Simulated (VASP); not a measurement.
# Ac2Se (P-3m1) in VASP: single point with LDA

Aim: the single point of Ac2Se with LDA.

Everything below comes from runs of VASP 6.6.1. Logs are shortened: lines on timing, memory, paths and dates and some standing lists are left out, and cuts for length are marked.

## (1) The cell of the first run

It takes space group P-3m1 (No. 164, trigonal). Conventional cell: a = 4.166 Å, b = 4.166 Å, c = 7.271 Å, α = 90.00°, β = 90.00°, γ = 120.00°. Ac (site symmetry 3m) has 3 Se at 3.09 Å and 9 Ac at 4.16 to 4.17 Å within 4.2 Å. Within 4.2 Å of Se (site symmetry -3m) lie 6 Ac at 3.09 Å and 6 Se at 4.17 Å.

## (2) Single point, LDA

POSCAR

```
Ac2Se
1.0
    4.1658520218      0.0000000000      0.0000000000
   -2.0829260109      3.6077336793      0.0000000000
    0.0000000000      0.0000000000      7.2708384070
Ac Se
2 1
Direct
    0.3333333333      0.6666666667      0.2670019619
    0.6666666667      0.3333333333      0.7329980381
    0.0000000000      0.0000000000      0.0000000000
```

INCAR.step1

```
  PREC = Accurate
  ENCUT = 520
  EDIFF = 1E-6
  ISMEAR = 0
  SIGMA = 0.05
  LREAL = F
  LASPH = T
  NELM = 100
  ALGO = Normal
  ISIF = 2
  LWAVE = F
  LCHARG = T
  LMAXMIX = 6
  NBANDS = 21
```

KPOINTS.step1

```
regular mesh
0
Gamma
  8 8 4
```

INCAR.step2

```
  PREC = Accurate
  ENCUT = 520
  EDIFF = 1E-6
  ISMEAR = -5
  SIGMA = 0.05
  LREAL = F
  LASPH = T
  NELM = 100
  ALGO = Normal
  ISIF = 2
  LWAVE = F
  LCHARG = F
  LMAXMIX = 6
  LORBIT = 10
  NEDOS = 2001
  ICHARG = 11
```

KPOINTS.step2

```
regular mesh
0
Gamma
  12 12 6
```

Potentials or basis: VASP PAW LDA potentials, release 64 (Ac, Se).

Run with:

```sh
$ cat potpaw_LDA.64/Ac/POTCAR potpaw_LDA.64/Se/POTCAR > POTCAR
$ cp INCAR.step1 INCAR
$ cp KPOINTS.step1 KPOINTS
$ mpirun -np 1 vasp_std > vasp.out
$ cp INCAR.step2 INCAR
$ cp KPOINTS.step2 KPOINTS
$ mpirun -np 1 vasp_std > vasp.out
```

OUTCAR:

```text
PREC = Accurate
   ENCUT = 520
   EDIFF = 1E-6
   ISMEAR = -5
   LREAL = F
   LASPH = T
   NELM = 100
   ISIF = 2
   LORBIT = 10
   ICHARG = 11

 ion  position               nearest neighbor table
   1  0.333  0.667  0.267-   3 3.09   3 3.09   3 3.09
   2  0.667  0.333  0.733-   3 3.09   3 3.09   3 3.09
   3  0.000  0.000  0.000-   1 3.09   2 3.09   2 3.09   1 3.09   2 3.09   1 3.09

  LATTYP: Found a hexagonal cell.
 ALAT       =     4.1658520218
 C/A-ratio  =     1.7453424579

  Lattice vectors:

 A1 = (   4.1658520218,   0.0000000000,   0.0000000000)
 A2 = (  -2.0829260109,   3.6077336793,   0.0000000000)
 A3 = (   0.0000000000,   0.0000000000,   7.2708384070)

Analysis of symmetry for initial positions (statically):
=====================================================================
 Subroutine PRICEL returns:
 Original cell was already a primitive cell.

 Routine SETGRP: Setting up the symmetry group for a
 hexagonal supercell.

 Subroutine GETGRP returns: Found 12 space group operations
 (whereof 12 operations were pure point group operations)
 out of a pool of 24 trial point group operations.

The static configuration has the point symmetry D_3d.

Analysis of symmetry for dynamics (positions and initial velocities):
=====================================================================
 Subroutine PRICEL returns:
 Original cell was already a primitive cell.

 Routine SETGRP: Setting up the symmetry group for a
 hexagonal supercell.

 Subroutine GETGRP returns: Found 12 space group operations
 (whereof 12 operations were pure point group operations)
 out of a pool of 24 trial point group operations.

The dynamic configuration has the point symmetry D_3d.

 Subroutine INISYM returns: Found 12 space group operations
 (whereof 12 operations are pure point group operations),
 and found     1 'primitive' translations

----------------------------------------------------------------------------------------

                                     Primitive cell

  volume of cell :     109.2755

  direct lattice vectors                    reciprocal lattice vectors
     4.165852022  0.000000000  0.000000000     0.240046933  0.138591161  0.000000000
    -2.082926011  3.607733679  0.000000000     0.000000000  0.277182322  0.000000000
     0.000000000  0.000000000  7.270838407     0.000000000  0.000000000  0.137535721

  length of vectors
     4.165852022  4.165852022  7.270838407     0.277182322  0.277182322  0.137535721

  position of ions in fractional coordinates (direct lattice)
     0.333333333  0.666666667  0.267001962
     0.666666667  0.333333333  0.732998038
     0.000000000  0.000000000  0.000000000

  ion indices of the primitive-cell ions
   primitive index   ion index
                 1           1
                 2           2
                 3           3

----------------------------------------------------------------------------------------

 KPOINTS: regular mesh

Automatic generation of k-mesh.
 Grid dimensions read from file:
 generate k-points for:   12   12    6

 Generating k-lattice:

  Cartesian coordinates                     Fractional coordinates (reciprocal lattice)
     0.020003911  0.011549263  0.000000000     0.083333333  0.000000000  0.000000000
     0.000000000  0.023098527  0.000000000     0.000000000  0.083333333  0.000000000
     0.000000000  0.000000000  0.022922620     0.000000000  0.000000000  0.166666667

  Length of vectors
     0.023098527  0.023098527  0.022922620

  Shift w.r.t. Gamma in fractional coordinates (k-lattice)
     0.000000000  0.000000000  0.000000000

 TETIRR: Found   1229 inequivalent tetrahedra from     5184

 Subroutine IBZKPT returns following result:
 ===========================================

 Found    100 irreducible k-points:

 Following reciprocal coordinates:
            Coordinates               Weight
  0.000000  0.000000  0.000000      1.000000
  0.083333  0.000000  0.000000      6.000000
  0.166667  0.000000  0.000000      6.000000
  0.250000  0.000000  0.000000      6.000000
  0.333333  0.000000  0.000000      6.000000
  0.416667  0.000000  0.000000      6.000000
[... 16 lines left out ...]
  0.166667  0.000000  0.166667      6.000000
  0.000000  0.166667  0.166667      6.000000
 [... further k-points ...]
   k-points           NKPTS =    100   k-points in BZ     NKDIM =    100   number of bands    NBANDS=     18
   number of dos      NEDOS =   2001   number of ions     NIONS =      3
   total plane-waves  NPLWV =  55296
   dimension x,y,z NGX =    32 NGY =   32 NGZ =   54
   dimension x,y,z NGXF=    64 NGYF=   64 NGZF=  108
   ions per type =               2   1
   NGX,Y,Z   is equivalent  to a cutoff of  12.77, 12.77, 12.35 a.u.
   NGXF,Y,Z  is equivalent  to a cutoff of  25.54, 25.54, 24.69 a.u.
 SYSTEM =  unknown system
   PREC   = accura    normal or accurate (medium, high low for compatibility)
   ISTART =      0    job   : 0-new  1-cont  2-samecut
   ICHARG =     11    charge: 1-file 2-atom 10-const
   ISPIN  =      1    spin polarized calculation?
   LNONCOLLINEAR =      F non collinear calculations
   LSORBIT =      F    spin-orbit coupling
   LASPH  =      T    aspherical Exc in radial PAW
   ENCUT  =  520.0 eV  38.22 Ry    6.18 a.u.   7.75  7.75 13.52*2*pi/ulx,y,z
   NELM   =    100;   NELMIN=  2; NELMDL=  0     # of ELM steps
   EDIFF  = 0.1E-05   stopping-criterion for ELM
   LREAL  =      F    real-space projection
   EDIFFG = 0.1E-04   stopping-criterion for IOM
   NSW    =      0    number of steps for IOM
   IBRION =     -1    ionic relax: 0-MD 1-quasi-New 2-CG
   NFREE  =      0    steps in history (QN), initial steepest desc. (CG)
   ISIF   =      2    stress and relaxation
   ISYM   =      2    0-nonsym 1-usesym 2-fastsym
   POTIM  = 0.5000    time-step for ionic-motion
   TEBEG  =    0.0;   TEEND  =   0.0 temperature during run
   PSTRESS=    0.0 pullay stress
   NELECT =      28.0000    total number of electrons
   NUPDOWN=      -1.0000    fix difference up-down
   EMIN   =  10.00;   EMAX   =-10.00  energy-range for DOS
   EFERMI =   0.00;   METHOD = LEGACY
   ISMEAR =    -5;   SIGMA  =   0.05  broadening in eV -4-tet -1-fermi 0-gaus
   EFERMI_NEDOS =   21; number of points for ismear=-14 and -15
   IALGO  =     38    algorithm
   IMIX   =      4    mixing-type and parameters
     AMIX     =   0.40;   BMIX     =  1.00
     AMIX_MAG =   1.60;   BMIX_MAG =  1.00
  volume/ion in A,a.u.               =      36.43       245.81
  Fermi-wavevector in a.u.,A,eV,Ry     =   1.039808  1.964953 14.710634  1.081201
  Thomas-Fermi vector in A             =   2.174355
   LORBIT       =     10    0 simple, 1 ext, 2 COOP (PROOUT), +10 PAW based schemes
   GGA     = CA    functional components
   LHFCALC =     F    Hartree Fock is set to
   AEXX    =    0.0000 exact exchange contribution
   IVDW    =     0    specifies the selected vdW correction
   LEPSILON=     F    determine dielectric tensor
   LRPA    =     F    only Hartree local field effects (RPA)
 non-spin polarized calculation
 Fermi weights with tetrahedron method with Bloechl corrections
  energy-cutoff  :      520.00
  volume of cell :      109.28
 maximum number of plane-waves:      2994
 NGX is ok and might be reduce to    32

 number of electron      28.0000001 magnetization

 Free energy of the ion-electron system (eV)
  ---------------------------------------------------
  ext. energy  EPLUGINS =         0.00000000
  ---------------------------------------------------
  free energy    TOTEN  =       -16.73201950 eV

  energy without entropy =      -16.73201950  energy(sigma->0) =      -16.73201950

 E-fermi :   6.1349     XC(G=0):  -9.7381

 val. band max:        6.2590400497   @ k =   0.0000   0.0000   0.0000
 cond. band min:       6.0616437343   @ k =   0.0000   0.2500   0.3333
 fundamental gap:     -0.1973963154
 Fermi energy:         6.1349098029

 k-point     1 :       0.0000    0.0000    0.0000
  band No.  band energies     occupation
      1     -29.4274      2.00000
      2     -29.3894      2.00000
      3     -10.3206      2.00000
      4      -9.0242      2.00000
      5      -8.9401      2.00000
      6      -8.9401      2.00000
[... 10 lines left out ...]
     17       7.3716      0.00000
     18       8.1010      0.00000

 k-point     2 :       0.0833    0.0000    0.0000
  band No.  band energies     occupation
      1     -29.4243      2.00000
      2     -29.3874      2.00000
      3     -10.2910      2.00000
      4      -9.0524      2.00000
      5      -8.9852      2.00000
      6      -8.9595      2.00000
[... 10 lines left out ...]
     17       7.4933      0.00000
     18       7.6913      0.00000

 k-point     3 :       0.1667    0.0000    0.0000
  band No.  band energies     occupation
      1     -29.4156      2.00000
      2     -29.3822      2.00000
      3     -10.2098      2.00000
      4      -9.2164      2.00000
      5      -9.1381      2.00000
      6      -9.0077      2.00000
[... 10 lines left out ...]
     17       7.7104      0.00000
     18       7.8308      0.00000

 k-point     4 :       0.2500    0.0000    0.0000
  band No.  band energies     occupation
      1     -29.4035      2.00000
      2     -29.3753      2.00000
      3     -10.1088      2.00000
      4      -9.4373      2.00000
      5      -9.3179      2.00000
      6      -9.0679      2.00000
[... 375 lines left out ...]
      4      -9.1516      2.00000
      5      -8.9845      2.00000
      6      -8.9503      2.00000
[... 10 lines left out ...]
     17       7.3880      0.00000
     18       7.7894      0.00000

 k-point    23 :       0.1667    0.0000    0.1667
  band No.  band energies     occupation
      1     -29.4138      2.00000
      2     -29.3840      2.00000
      3     -10.1676      2.00000
      4      -9.2581      2.00000
      5      -9.1737      2.00000
      6      -9.0084      2.00000
[... 10 lines left out ...]
     17       7.8017      0.00000
     18       8.1777      0.00000

 k-point    24 :       0.0000    0.1667    0.1667
  band No.  band energies     occupation
      1     -29.4139      2.00000
      2     -29.3840      2.00000
      3     -10.1846      2.00000
      4      -9.2628      2.00000
      5      -9.0964      2.00000
      6      -9.0323      2.00000
[... 10 lines left out ...]
     17       7.6291      0.00000
     18       7.8026      0.00000

 [... further k-points ...]

------------------------ aborting loop because EDIFF is reached ----------------------------------------

  FORCE on cell =-STRESS in cart. coord.  units (eV):
  Direction    XX          YY          ZZ          XY          YZ          ZX
  --------------------------------------------------------------------------------------
  -------------------------------------------------------------------------------------
  Total        0.2126094      0.2126094      0.0242369      0.0000000     -0.0000000      0.0000000
  in kB        3.1172406      3.1172406      0.3553567      0.0000000     -0.0000000      0.0000000
  external PRESSURE =       2.1966126 kB  Pullay stress =       0.0000000 kB

 VOLUME and BASIS-vectors are now :
 -----------------------------------------------------------------------------
  energy-cutoff  :      520.00
  volume of cell :      109.28
      direct lattice vectors                 reciprocal lattice vectors
     4.165852022  0.000000000  0.000000000     0.240046933  0.138591161  0.000000000
    -2.082926011  3.607733679  0.000000000     0.000000000  0.277182322  0.000000000
     0.000000000  0.000000000  7.270838407     0.000000000  0.000000000  0.137535721

 POSITION                                       TOTAL-FORCE (eV/Angst)
 -----------------------------------------------------------------------------------
     -0.00000      2.40516      1.94133         0.000000     -0.000000     -0.002603
      2.08293      1.20258      5.32951        -0.000000      0.000000      0.002603
      0.00000      0.00000      0.00000        -0.000000      0.000000      0.000000
 -----------------------------------------------------------------------------------
    total drift:                               -0.000000      0.000000     -0.000000

  FREE ENERGIE OF THE ION-ELECTRON SYSTEM (eV)
  ---------------------------------------------------
  free  energy   TOTEN  =       -16.7320194979 eV

  energy  without entropy=      -16.7320194979  energy(sigma->0) =      -16.73201950

 total charge

# of ion       s       p       d       f       tot
--------------------------------------------------
    1        2.094   5.523   0.594   0.065   8.276
    2        2.094   5.523   0.594   0.065   8.276
    3        1.449   2.447   0.039   0.000   3.935
--------------------------------------------------
tot          5.638  13.493   1.227   0.130  20.487
```

It took 2.5 min on 1 thread of Intel Xeon Platinum 8375C at 2.90GHz (Ice Lake), shared host; peak memory 0.36 GiB.

What came out:

- Valence electrons inside the program's atomic spheres: Ac 8.28; Se 3.94

Caveat: spin-orbit coupling is left out, which moves the levels of the heavy elements.
